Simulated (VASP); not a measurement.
# BaF2 (Pnma) in VASP: a series of runs, part 3 of 3

VASP 6.6.1. Earlier steps stand in the parts before.

### 4 Electric field gradients, revPBE

Input file INCAR:

```
SYSTEM = BaF2
PREC = Accurate ; ENCUT = 520
EDIFF = 1E-8 ; ISMEAR = -1
SIGMA = 0.02 ; LREAL = .FALSE.
LASPH = .TRUE. ; NELM = 100
ALGO = Normal ; ISIF = 2
LWAVE = .FALSE. ; LCHARG = .FALSE.
GGA = RE ; LEFG = .TRUE.
NBANDS = 60
```

Input file KPOINTS:

```
regular mesh
0
G
  3 5 3
  0 0 0
```

Input file POSCAR:

```
BaF2
1.0
    6.7135266200      0.0000000000      0.0000000000
    0.0000000000      4.0526089100      0.0000000000
    0.0000000000      0.0000000000      7.9785111900
Ba F
4 8
Direct
    0.2491609600      0.7500000000      0.1167905900
    0.2508390400      0.2500000000      0.6167905900
    0.7508390400      0.2500000000      0.8832094100
    0.7491609600      0.7500000000      0.3832094100
    0.0304082600      0.2500000000      0.3295860700
    0.6423202700      0.2500000000      0.5693078000
    0.9695917400      0.7500000000      0.6704139300
    0.3576797300      0.7500000000      0.4306922000
    0.4695917400      0.7500000000      0.8295860700
    0.8576797300      0.7500000000      0.0693078000
    0.1423202700      0.2500000000      0.9306922000
    0.5304082600      0.2500000000      0.1704139300
```

Potentials or basis: VASP PAW PBE potentials, release 64 (Ba_sv, F).

Started as:

```
$ cat potpaw_PBE.64/Ba_sv/POTCAR potpaw_PBE.64/F/POTCAR > POTCAR
$ mpirun -np 1 vasp_std > vasp.out
```

OUTCAR:

```text
SYSTEM = BaF2
   PREC = Accurate
   ENCUT = 520
   EDIFF = 1E-8
   ISMEAR = -1
   LREAL = .FALSE.
   LASPH = .TRUE.
   NELM = 100
   ISIF = 2
   GGA = RE

 ion  position               nearest neighbor table
   1  0.249  0.750  0.117-   8 2.61  11 2.61  11 2.61  10 2.66   9 2.73  12 2.80  12 2.80   5 3.02
                             5 3.02   4 3.97   4 3.97   3 4.33   3 4.33   3 4.35   3 4.35   2 4.47
   2  0.251  0.250  0.617-  11 2.61   8 2.61   8 2.61   6 2.66   5 2.73   7 2.80   7 2.80   9 3.02
                             9 3.02   3 3.97   3 3.97   4 4.33   4 4.33   4 4.35   4 4.35   1 4.47
   3  0.751  0.250  0.883-   6 2.61  10 2.61  10 2.61  11 2.66  12 2.73   9 2.80   9 2.80   7 3.02
                             7 3.02   2 3.97   2 3.97   1 4.33   1 4.33   1 4.35   1 4.35   4 4.47
   4  0.749  0.750  0.383-  10 2.61   6 2.61   6 2.61   8 2.66   7 2.73   5 2.80   5 2.80  12 3.02
                            12 3.02   1 3.97   1 3.97   2 4.33   2 4.33   2 4.35   2 4.35   3 4.47
   5  0.030  0.250  0.330-   2 2.73   4 2.80   4 2.80   1 3.02   1 3.02
   6  0.642  0.250  0.569-   3 2.61   4 2.61   4 2.61   2 2.66
   7  0.970  0.750  0.670-   4 2.73   2 2.80   2 2.80   3 3.02   3 3.02
   8  0.358  0.750  0.431-   1 2.61   2 2.61   2 2.61   4 2.66
   9  0.470  0.750  0.830-   1 2.73   3 2.80   3 2.80   2 3.02   2 3.02
  10  0.858  0.750  0.069-   4 2.61   3 2.61   3 2.61   1 2.66
  11  0.142  0.250  0.931-   2 2.61   1 2.61   1 2.61   3 2.66
  12  0.530  0.250  0.170-   3 2.73   1 2.80   1 2.80   4 3.02   4 3.02

  LATTYP: Found a simple orthorhombic cell.
 ALAT       =     4.0526089100
 B/A-ratio  =     1.6565937570
 C/A-ratio  =     1.9687345528

  Lattice vectors:

 A1 = (   0.0000000000,  -4.0526089100,   0.0000000000)
 A2 = (   6.7135266200,   0.0000000000,   0.0000000000)
 A3 = (   0.0000000000,   0.0000000000,   7.9785111900)

Analysis of symmetry for initial positions (statically):
=====================================================================
 Subroutine PRICEL returns:
 Original cell was already a primitive cell.

 Routine SETGRP: Setting up the symmetry group for a
 simple orthorhombic supercell.

[... 968 lines left out ...]
      5.75806      3.03946      0.55297        -0.018102     -0.000000      0.001985
      0.95547      1.01315      7.42554         0.018102      0.000000     -0.001985
      3.56091      1.01315      1.35965        -0.000806     -0.000000     -0.010346
 -----------------------------------------------------------------------------------
    total drift:                                0.000000     -0.000000      0.000000

  FREE ENERGIE OF THE ION-ELECTRON SYSTEM (eV)
  ---------------------------------------------------
  free  energy   TOTEN  =       -64.7796663321 eV

  energy  without entropy=      -64.7796663321  energy(sigma->0) =      -64.77966633

 Electric field gradients (V/A^2)
---------------------------------------------------------------------
 ion       V_xx      V_yy      V_zz      V_xy      V_xz      V_yz
---------------------------------------------------------------------
   1      36.182     8.592   -44.775    -0.000   -59.834     0.000
   2      36.182     8.592   -44.775     0.000    59.834     0.000
   3      36.182     8.592   -44.775     0.000   -59.834    -0.000
   4      36.182     8.592   -44.775     0.000    59.834     0.000
   5      -1.136     6.147    -5.012    -0.000    -7.567     0.000
   6       1.429    -7.649     6.220    -0.000    -7.053     0.000
   7      -1.136     6.147    -5.012    -0.000    -7.567     0.000
   8       1.429    -7.649     6.220    -0.000    -7.053     0.000
   9      -1.136     6.147    -5.012    -0.000     7.567     0.000
  10       1.429    -7.649     6.220     0.000     7.053     0.000
  11       1.429    -7.649     6.220     0.000     7.053     0.000
  12      -1.136     6.147    -5.012    -0.000     7.567    -0.000
---------------------------------------------------------------------

 Electric field gradients after diagonalization (V/A^2)
 (convention: |V_zz| > |V_xx| > |V_yy|)
----------------------------------------------------------------------
 ion       V_xx      V_yy      V_zz     asymmetry (V_yy - V_xx)/ V_zz
----------------------------------------------------------------------
   1      67.944     8.592   -76.536       0.775
   2      67.944     8.592   -76.536       0.775
   3      67.944     8.592   -76.536       0.775
   4      67.944     8.592   -76.536       0.775
   5       6.147     4.738   -10.885       0.129
   6      -7.649    -3.624    11.273       0.357
   7       6.147     4.738   -10.885       0.129
   8      -7.649    -3.624    11.273       0.357
   9       6.147     4.738   -10.885       0.129
  10      -7.649    -3.624    11.273       0.357
  11      -7.649    -3.624    11.273       0.357
  12       6.147     4.738   -10.885       0.129
----------------------------------------------------------------------

           NMR quadrupolar parameters

 Cq : quadrupolar parameter    Cq=e*Q*V_zz/h
 eta: asymmetry parameters     (V_yy - V_xx)/ V_zz
 Q  : nuclear electric quadrupole moment in mb (millibarn)
----------------------------------------------------------------------
 ion       Cq(MHz)       eta       Q (mb)
----------------------------------------------------------------------
   1      -0.185       0.775       1.000
   2      -0.185       0.775       1.000
   3      -0.185       0.775       1.000
   4      -0.185       0.775       1.000
   5      -0.026       0.129       1.000
   6       0.027       0.357       1.000
   7      -0.026       0.129       1.000
   8       0.027       0.357       1.000
   9      -0.026       0.129       1.000
  10       0.027       0.357       1.000
  11       0.027       0.357       1.000
  12      -0.026       0.129       1.000
----------------------------------------------------------------------
```

OSZICAR:

```text
N       E                     dE             d eps       ncg     rms          rms(c)
DAV:   1     0.747551265835E+03    0.74755E+03   -0.51222E+04  1440   0.151E+03
DAV:   2    -0.178252512372E+02   -0.76538E+03   -0.74061E+03  1856   0.343E+02
DAV:   3    -0.684210469145E+02   -0.50596E+02   -0.50332E+02  1736   0.936E+01
[... 11 lines left out ...]
DAV:  15    -0.647796651968E+02   -0.32209E-05   -0.26154E-05  1696   0.239E-02    0.400E-03
DAV:  16    -0.647796657019E+02   -0.50509E-06   -0.21146E-06  2088   0.524E-03    0.253E-03
DAV:  17    -0.647796661437E+02   -0.44184E-06   -0.15100E-06  1704   0.723E-03    0.309E-03
DAV:  18    -0.647796663242E+02   -0.18051E-06   -0.31923E-07  1864   0.291E-03    0.128E-03
DAV:  19    -0.647796663417E+02   -0.17435E-07   -0.15301E-07  1584   0.207E-03    0.395E-04
DAV:  20    -0.647796663321E+02    0.96052E-08   -0.82196E-09   968   0.536E-04
   1 F= -.64779666E+02 E0= -.64779666E+02  d E =-.232107E-10
```

stdout:

```text
POSCAR found type information on POSCAR BaF
 POSCAR found :  2 types and      12 ions
 scaLAPACK will be used
 -----------------------------------------------------------------------------
|                                                                             |
|                                                                             |
|     You enforced a specific xc type in the INCAR file but a different       |
|     I HOPE YOU KNOW WHAT YOU ARE DOING!                                     |
|                                                                             |
 -----------------------------------------------------------------------------

 LDA part: xc-table for (Slater+PW92), standard interpolation
 POSCAR, INCAR and KPOINTS ok, starting setup
 FFT: planning ... GRIDC
 FFT: planning ... GRID_SOFT
 FFT: planning ... GRID
 WAVECAR not read
 entering main loop
ion   1

ion   2

ion   3

ion   4

ion   5

ion   6

ion   7

ion   8

ion   9

ion  10

ion  11

ion  12
```

It took 4.7 min on 1 thread of Intel Xeon Platinum 8375C at 2.90GHz (Ice Lake), shared host; peak memory 0.33 GiB.

What came out:

```yaml
Free_energy: -64.7797 eV
Pressure: 4.6 GPa
Largest_force: 0.029 eV/Å
Band_gap_on_the_k_mesh: 7.15 eV
Largest_electric_field_gradient_by_atom: Ba -76.5; F -10.9, +11.3 (each value once) V/Å²
```

Forces on the atoms (eV/Å):
```
Ba   0.018  0.000 -0.023
Ba  -0.018  0.000 -0.023
Ba  -0.018  0.000  0.023
Ba   0.018  0.000  0.023
F   -0.001  0.000  0.010
F    0.018  0.000  0.002
F    0.001  0.000 -0.010
F   -0.018  0.000 -0.002
F    0.001  0.000  0.010
F   -0.018  0.000  0.002
F    0.018  0.000 -0.002
F   -0.001  0.000 -0.010
```

Stress tensor (GPa, compression positive):
```
4.61 0.00 0.00
0.00 4.58 0.00
0.00 0.00 4.50
```

Levels at points of the mesh, in eV from the valence-band top:
| k point | band 45 | band 46 | band 47 | band 48 | band 49 | band 50 | band 51 | band 52 |
| --- | --- | --- | --- | --- | --- | --- | --- | --- |
| (0.00, 0.00, 0.00) | -0.18 | -0.06 | -0.05 | 0.00 | 7.15 | 7.26 | 7.96 | 8.44 |

Electric field gradients, principal values (V/Å²):
| atom | least | middle | greatest (by size) |
| --- | --- | --- | --- |
| 1 Ba | 8.592 | 67.944 | -76.536 |
| 2 Ba | 8.592 | 67.944 | -76.536 |
| 3 Ba | 8.592 | 67.944 | -76.536 |
| 4 Ba | 8.592 | 67.944 | -76.536 |
| 5 F | 4.738 | 6.147 | -10.885 |
| 6 F | -3.624 | -7.649 | 11.273 |
| 7 F | 4.738 | 6.147 | -10.885 |
| 8 F | -3.624 | -7.649 | 11.273 |
| 9 F | 4.738 | 6.147 | -10.885 |
| 10 F | -3.624 | -7.649 | 11.273 |
| 11 F | -3.624 | -7.649 | 11.273 |
| 12 F | 4.738 | 6.147 | -10.885 |

Caveat: the cell stands under pressure; without QUAD_EFG the Cq values of the log hold for a quadrupole moment of 1 mb, not for the nuclei; the PAW data sets were made with another functional, which shifts forces and pressure a little; spin-orbit coupling is left out, which moves the levels of the heavy elements.

### 5 The runs side by side

```tsv
level	gap on the mesh (eV)	pressure (GPa)	largest force (eV/Å)
PBE	7.03	2.1	0.03
r2SCAN	7.69	0.1	0.01
revPBE	7.15	4.6	0.03
```

Alike in all rows: task electric field gradients; potentials or basis VASP PAW PBE potentials, release 64 (Ba_sv, F); no spin polarisation; cell as given; k mesh 3 × 5 × 3; cutoff (eV) 520; smearing fermi-dirac 0.02 eV.

On the cell as given the gap runs from 7.03 eV (PBE) to 7.69 eV (r2SCAN). The pressure there spans 0.1 GPa (r2SCAN) to 4.6 GPa (revPBE); a positive pressure means that this level wants a larger cell, a negative one a smaller.

Caveats: spin-orbit coupling is left out, which moves the levels of the heavy elements; the PAW data sets were made with another functional, which shifts forces and pressure a little (at least some runs); the cell stands under pressure (at least some runs).

Total energies depend on the potentials used, so only differences within one code and one set of settings carry meaning.
